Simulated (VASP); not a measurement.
# Al4B3P in VASP: a series of runs

Runs on Al4B3P. Level: PBE. Tasks: single point, relaxation of cell and atoms.

All numbers are computed with VASP 6.6.1; they aren't measurements. Logs are shortened: lines on timing, memory, paths and dates and some standing lists are left out, and cuts for length are marked.

## 1. The cell of the first run

The typed cell holds 8 atoms: a = 6.891 Å, b = 6.891 Å, c = 3.597 Å, α = 90.00°, β = 90.00°, γ = 90.00°.

The cell was generated, and may not be a known phase.

## 2. Single point, PBE

The input, INCAR:

```
  PREC = Accurate
  ENCUT = 500
  EDIFF = 1E-6
  ISMEAR = 0
  SIGMA = 0.2
  LREAL = False
  LASPH = True
  NELM = 120
  ALGO = Normal
  ISIF = 2
  LWAVE = False
  LCHARG = False
  GGA = PE
  NBANDS = 23
  GGA_COMPAT = False
```

The input, KPOINTS:

```
regular mesh
0
Gamma
  3 3 4
```

The input, POSCAR:

```
Al4B3P
1.0
    6.8906324826      0.0000000000      0.0000000000
    0.0000000000      6.8906324826      0.0000000000
    0.0000000000      0.0000000000      3.5970201333
Al B P
4 3 1
Direct
    0.3203057759      0.0000000000      0.6052118072
    0.6796942241      0.0000000000      0.6052118072
    0.0000000000      0.3203057759      0.6052118072
    0.0000000000      0.6796942241      0.6052118072
    0.0000000000      0.0000000000      0.6054780995
    0.5000000000      0.0000000000      0.1052795861
    0.0000000000      0.5000000000      0.1052795861
    0.0000000000      0.0000000000      1.1054341197
```

Potentials or basis: VASP PAW PBE potentials, release 64 (Al, B, P).

Command:

```sh
> cat potpaw_PBE.64/Al/POTCAR potpaw_PBE.64/B/POTCAR potpaw_PBE.64/P/POTCAR > POTCAR
> mpirun -np 1 vasp_std > vasp.out
```

OUTCAR:

```text
PREC = Accurate
   ENCUT = 500
   EDIFF = 1E-6
   ISMEAR = 0
   LREAL = False
   LASPH = True
   NELM = 120
   ISIF = 2
   GGA = PE

 ion  position               nearest neighbor table
   1  0.320  0.000  0.605-   6 2.18   6 2.18   5 2.21   2 2.48   8 2.85   8 2.85   4 3.12   3 3.12

   2  0.680  0.000  0.605-   6 2.18   6 2.18   5 2.21   1 2.48   8 2.85   8 2.85   4 3.12   3 3.12

   3  0.000  0.320  0.605-   7 2.18   7 2.18   5 2.21   4 2.48   8 2.85   8 2.85   1 3.12   2 3.12

   4  0.000  0.680  0.605-   7 2.18   7 2.18   5 2.21   3 2.48   8 2.85   8 2.85   1 3.12   2 3.12

   5  0.000  0.000  0.605-   8 1.80   8 1.80   3 2.21   4 2.21   1 2.21   2 2.21
   6  0.500  0.000  0.105-   1 2.18   2 2.18   1 2.18   2 2.18
   7  0.000  0.500  0.105-   3 2.18   4 2.18   3 2.18   4 2.18
   8  0.000  0.000  0.105-   5 1.80   5 1.80   2 2.85   3 2.85   4 2.85   1 2.85   1 2.85   2 2.85
                             3 2.85   4 2.85

  LATTYP: Found a simple tetragonal cell.
 ALAT       =     6.8906324826
 C/A-ratio  =     0.5220159604

  Lattice vectors:

 A1 = (   6.8906324826,   0.0000000000,   0.0000000000)
 A2 = (   0.0000000000,   6.8906324826,   0.0000000000)
 A3 = (   0.0000000000,   0.0000000000,   3.5970201333)

Analysis of symmetry for initial positions (statically):
=====================================================================
 Subroutine PRICEL returns:
 Original cell was already a primitive cell.

 Routine SETGRP: Setting up the symmetry group for a
 simple tetragonal supercell.

 Subroutine GETGRP returns: Found  8 space group operations
 (whereof  8 operations were pure point group operations)
 out of a pool of 16 trial point group operations.

The static configuration has the point symmetry C_4v.

Analysis of symmetry for dynamics (positions and initial velocities):
=====================================================================
 Subroutine PRICEL returns:
 Original cell was already a primitive cell.

 Routine SETGRP: Setting up the symmetry group for a
 simple tetragonal supercell.

 Subroutine GETGRP returns: Found  8 space group operations
 (whereof  8 operations were pure point group operations)
 out of a pool of 16 trial point group operations.

The dynamic configuration has the point symmetry C_4v.

 Subroutine INISYM returns: Found  8 space group operations
[... 95 lines left out ...]
   EDIFFG = 0.1E-04   stopping-criterion for IOM
   NSW    =      0    number of steps for IOM
   IBRION =     -1    ionic relax: 0-MD 1-quasi-New 2-CG
   NFREE  =      0    steps in history (QN), initial steepest desc. (CG)
   ISIF   =      2    stress and relaxation
   ISYM   =      2    0-nonsym 1-usesym 2-fastsym
   POTIM  = 0.5000    time-step for ionic-motion
   TEBEG  =    0.0;   TEEND  =   0.0 temperature during run
   PSTRESS=    0.0 pullay stress
   NELECT =      26.0000    total number of electrons
   NUPDOWN=      -1.0000    fix difference up-down
   EMIN   =  10.00;   EMAX   =-10.00  energy-range for DOS
   EFERMI =   0.00;   METHOD = LEGACY
   ISMEAR =     0;   SIGMA  =   0.20  broadening in eV -4-tet -1-fermi 0-gaus
   EFERMI_NEDOS =   21; number of points for ismear=-14 and -15
   IALGO  =     38    algorithm
   IMIX   =      4    mixing-type and parameters
     AMIX     =   0.40;   BMIX     =  1.00
     AMIX_MAG =   1.60;   BMIX_MAG =  1.00
  volume/ion in A,a.u.               =      21.35       144.07
  Fermi-wavevector in a.u.,A,eV,Ry     =   0.874136  1.651877 10.396395  0.764113
  Thomas-Fermi vector in A             =   1.993624
   LORBIT       =      0    0 simple, 1 ext, 2 COOP (PROOUT), +10 PAW based schemes
   GGA     = PE    functional components
   LHFCALC =     F    Hartree Fock is set to
   AEXX    =    0.0000 exact exchange contribution
   IVDW    =     0    specifies the selected vdW correction
   LEPSILON=     F    determine dielectric tensor
   LRPA    =     F    only Hartree local field effects (RPA)
 non-spin polarized calculation
 Gauss-broadening in eV      SIGMA  =   0.20
  energy-cutoff  :      500.00
  volume of cell :      170.79
 maximum number of plane-waves:      4373
 NGX is ok and might be reduce to    50

 number of electron      26.0000000 magnetization

 Free energy of the ion-electron system (eV)
  ---------------------------------------------------
  ext. energy  EPLUGINS =         0.00000000
  ---------------------------------------------------
  free energy    TOTEN  =       -33.31045756 eV

  energy without entropy =      -33.21965242  energy(sigma->0) =      -33.26505499

 E-fermi :   2.7335     XC(G=0):  -7.9311

 val. band max:        2.7042730623   @ k =   0.3333   0.3333   0.5000
 cond. band min:       2.7711707755   @ k =   0.3333   0.0000   0.2500
 fundamental gap:      0.0668977131
 Fermi energy:         2.7335058042

 k-point     1 :       0.0000    0.0000    0.0000
  band No.  band energies     occupation
      1     -11.3525      2.00000
      2      -5.7032      2.00000
      3      -5.6696      2.00000
      4      -4.6009      2.00000
      5      -4.6009      2.00000
      6      -4.0191      2.00000
[... 223 lines left out ...]
     22       8.4064      0.00000
     23       8.6175      0.00000

------------------------ aborting loop because EDIFF is reached ----------------------------------------

  FORCE on cell =-STRESS in cart. coord.  units (eV):
  Direction    XX          YY          ZZ          XY          YZ          ZX
  --------------------------------------------------------------------------------------
  -------------------------------------------------------------------------------------
  Total       -0.0595653     -0.0595653     -0.0864286      0.0000000     -0.0000000      0.0000000
  in kB       -0.5587826     -0.5587826     -0.8107874      0.0000000     -0.0000000      0.0000000
  external PRESSURE =      -0.6427842 kB  Pullay stress =       0.0000000 kB

 VOLUME and BASIS-vectors are now :
 -----------------------------------------------------------------------------
  energy-cutoff  :      500.00
  volume of cell :      170.79
      direct lattice vectors                 reciprocal lattice vectors
     6.890632483  0.000000000  0.000000000     0.145124559  0.000000000  0.000000000
     0.000000000  6.890632483  0.000000000     0.000000000  0.145124559  0.000000000
     0.000000000  0.000000000  3.597020133     0.000000000  0.000000000  0.278007896

 POSITION                                       TOTAL-FORCE (eV/Angst)
 -----------------------------------------------------------------------------------
      2.20711      0.00000      2.17696        -0.006683      0.000000      0.001491
      4.68352      0.00000      2.17696         0.006683      0.000000      0.001491
      0.00000      2.20711      2.17696         0.000000     -0.006683      0.001491
      0.00000      4.68352      2.17696         0.000000      0.006683      0.001491
      0.00000      0.00000      2.17792        -0.000000      0.000000     -0.002972
      3.44532      0.00000      0.37869         0.000000      0.000000     -0.002761
      0.00000      3.44532      0.37869         0.000000      0.000000     -0.002761
      0.00000      0.00000      0.37925         0.000000      0.000000      0.002529
 -----------------------------------------------------------------------------------
    total drift:                               -0.000000     -0.000000      0.000037

  FREE ENERGIE OF THE ION-ELECTRON SYSTEM (eV)
  ---------------------------------------------------
  free  energy   TOTEN  =       -33.3104575628 eV

  energy  without entropy=      -33.2196524170  energy(sigma->0) =      -33.26505499
```

stdout:

```text
POSCAR found type information on POSCAR AlB P
 POSCAR found :  3 types and       8 ions
 scaLAPACK will be used
 LDA part: xc-table for (Slater+PW92), standard interpolation
 POSCAR, INCAR and KPOINTS ok, starting setup
 FFT: planning ... GRIDC
 FFT: planning ... GRID_SOFT
 FFT: planning ... GRID
 WAVECAR not read
 entering main loop
```

Wall time 41 s (1 thread of Intel Xeon 8481C, shared host); peak memory 0.26 GiB.

What came out:

* Free energy: -33.3105 eV
* Pressure: -0.1 GPa
* Largest force: 0.007 eV/Å
* Band gap on the k mesh: zero (bands 13 and 14 overlap by 1.46 eV)

Forces in eV/Å, atoms in the order of the input:
```
Al  -0.007  0.000  0.001
Al   0.007  0.000  0.001
Al   0.000 -0.007  0.001
Al   0.000  0.007  0.001
B    0.000  0.000 -0.003
B    0.000  0.000 -0.003
B    0.000  0.000 -0.003
P    0.000  0.000  0.003
```

Caveat: the k points lie up to 0.44 Å⁻¹ apart, too coarse for converged energies and pressures of a metal.

## 3. Relaxation of cell and atoms, PBE

This run uses another cell than the first one, of 12.05 Å³/atom.

The input, INCAR:

```
  ALGO = Normal
  EDIFF = 1E-7
  EDIFFG = -0.08
  ENCUT = 500
  GGA = PE
  GGA_COMPAT = False
  IBRION = 2
  ISIF = 3
  ISMEAR = 0
  LASPH = True
  LCHARG = False
  LREAL = False
  LWAVE = False
  NELM = 120
  NELMIN = 4
  NSW = 36
  PREC = Accurate
  SIGMA = 0.2
```

The input, KPOINTS:

```
k-points
0
Gamma
  5 5 2
```

The input, POSCAR:

```
Al4B3P
1.0
    3.4156256700      0.0000000000      0.0000000000
    0.0000000000      3.4156256700      0.0000000000
    0.0000000000      0.0000000000      8.2611436900
Al B P
4 3 1
Direct
    0.0000000000      0.5000000000      0.1614600000
    0.5000000000      0.0000000000      0.1614600000
    0.0000000000      0.5000000000      0.8385400000
    0.5000000000      0.0000000000      0.8385400000
    0.5000000000      0.5000000000      0.0000000000
    0.0000000000      0.0000000000      0.3010900000
    0.0000000000      0.0000000000      0.6989100000
    0.5000000000      0.5000000000      0.5000000000
```

Potentials or basis: VASP PAW PBE potentials, release 64 (Al, B, P).

Command:

```sh
> cat potpaw_PBE.64/Al/POTCAR potpaw_PBE.64/B/POTCAR potpaw_PBE.64/P/POTCAR > POTCAR
> mpirun -np 1 vasp_std > vasp.out
```

It took 8.6 min on 1 thread of Intel Xeon 8481C, shared host; peak memory 0.21 GiB.

The run converged. Its results:

```
Free energy                           : -37.6663 eV
Relaxed volume                        : 12.64 Å³/atom
Relaxed cell                          : a = 4.038 Å, b = 4.038 Å, c = 6.200 Å, α = 90.00°, β = 90.00°, γ = 90.00°
Space group after relaxing (to 0.1 Å) : P4/mmm (No. 123)
Energy gained by relaxing             : 573.3 meV/atom
Ionic steps                           : 26
Pressure after relaxing               : -0.3 GPa
Largest force after relaxing          : 0.041 eV/Å
Band gap on the k mesh                : zero (bands 13 and 14 overlap by 1.79 eV)
```

Forces in eV/Å, atoms in the order of the input:
```
Al   0.000  0.000  0.007
Al   0.000  0.000  0.007
Al   0.000  0.000 -0.007
Al   0.000  0.000 -0.007
B    0.000  0.000  0.000
B    0.000  0.000  0.041
B    0.000  0.000 -0.041
P    0.000  0.000  0.000
```

Stress tensor (GPa, compression positive):
```
-0.62  0.00  0.00
 0.00 -0.62  0.00
 0.00  0.00  0.29
```

The path:
```
step  energy change (eV)  largest force (eV/Å)  pressure (GPa)  volume (Å³)
   1              0.0000                1.0289           23.43        96.38
   2             -1.7077                1.0725           -8.85       122.61
   3             -1.8315                1.1516           -3.93       115.83
   4             -2.3869                0.7055           -2.65       113.44
   5             -2.8914                1.4060            2.66       106.26
   6             -2.9289                1.2590            1.19       107.89
   7             -3.1107                1.1001           -2.23       108.97
   8             -3.1891                1.2129           -4.56       109.83
   9             -3.3532                1.6899           -7.95       111.39
  10             -3.8760                0.7845          -10.24       113.85
  11             -3.6413                2.0059           -9.88       112.60
  12             -3.8695                1.6128          -10.48       113.35
  13             -3.8938                1.3911          -10.51       113.53
  14             -3.9544                1.0172          -10.00       113.01
  15             -3.9782                0.7875           -9.32       112.47
  16             -4.0387                0.7850           -8.78       111.63
  17             -4.1998                0.7721           -7.05       109.14
  18             -4.4208                0.7331           -2.92       104.26
  19             -4.3805                0.7072            8.33        94.93
  20             -4.4868                0.6938            1.58       100.05
  21             -4.5214                0.5484            1.46       100.06
  22             -4.5599                0.4696            1.35       100.08
  23             -4.5768                0.2483            0.41       100.69
  24             -4.5832                0.0433           -0.67       101.44
  25             -4.5833                0.0381           -0.62       101.40
  26             -4.5860                0.0408           -0.31       101.09
```

Final structure:
```cif
data_structure
_symmetry_space_group_name_H-M 'P 1'
_symmetry_Int_Tables_number 1
_cell_length_a 4.0378
_cell_length_b 4.0378
_cell_length_c 6.2005
_cell_angle_alpha 90.000
_cell_angle_beta 90.000
_cell_angle_gamma 90.000
_cell_volume 101.09
loop_
_atom_site_label
_atom_site_type_symbol
_atom_site_fract_x
_atom_site_fract_y
_atom_site_fract_z
_atom_site_occupancy
Al1 Al 0.00000 0.50000 0.21578 1
Al2 Al 0.50000 0.00000 0.21578 1
Al3 Al 0.00000 0.50000 0.78422 1
Al4 Al 0.50000 0.00000 0.78422 1
B1 B 0.50000 0.50000 0.00000 1
B2 B 0.00000 0.00000 0.36422 1
B3 B 0.00000 0.00000 0.63578 1
P1 P 0.50000 0.50000 0.50000 1
```

Levels at points of the mesh, in eV from the Fermi level:
```
           k point  band 9  band 10  band 11  band 12  band 13  band 14  band 15  band 16  band 17  band 18
(0.00, 0.00, 0.00)   -1.80    -1.62    -1.62    -1.32    -1.32     0.26     0.99     1.13     1.13     2.11
(0.00, 0.00, 0.50)   -3.39    -2.96    -1.10    -0.67    -0.17     0.99     0.99     1.16     1.16     3.01
```

Caveat: the k points lie up to 0.51 Å⁻¹ apart in the final cell, too coarse for converged energies and pressures of a metal; a cell axis changed by over 15 % at a fixed basis, so the end point is rough; the relaxation stopped at a loose force limit of 0.08 eV/Å, so its end isn't a converged minimum.

The gap in the log of VASP goes by the Fermi energy; the results here count the filled bands.